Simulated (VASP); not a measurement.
Here is a VASP 6.6.1 calculation.

File INCAR:

```
  PREC = Accurate
  ENCUT = 520
  EDIFF = 1E-6
  ISMEAR = 0
  SIGMA = 0.2
  LREAL = False
  LASPH = True
  NELM = 150
  ALGO = Normal
  ISIF = 2
  LWAVE = False
  LCHARG = False
  ISPIN = 2
  MAGMOM = 3.93 0
  LORBIT = 11
  LMAXMIX = 4
  NBANDS = 20
```

KPOINTS

```
regular mesh
0
Gamma
  14 14 14
```

File POSCAR:

```
MnSe
1.0
    0.0000000000      2.5368966552      2.5368966552
    2.5368966552      0.0000000000      2.5368966552
    2.5368966552      2.5368966552      0.0000000000
Mn Se
1 1
Direct
    0.0000000000      0.0000000000      0.0000000000
    0.5000000000      0.5000000000      0.5000000000
```

Potentials or basis: VASP PAW LDA potentials, release 64 (Mn_pv, Se).

The run is started by

```console
$ cat potpaw_LDA.64/Mn_pv/POTCAR potpaw_LDA.64/Se/POTCAR > POTCAR
$ mpirun -np 1 vasp_std > vasp.out
```

What does it give for the site moments?

Mn +3.50; Se +0.06 μB.

What does it give for the net moment?

3.79 μB per cell.

Caveat: a cell with one magnetic atom can't hold antiferromagnetic order, which such compounds often take.

Timing: the LDA single point behind this (2 atoms in its input) needed 2.3 min on one MPI rank of Intel Xeon 8481C. The host was shared, so the time is rough.
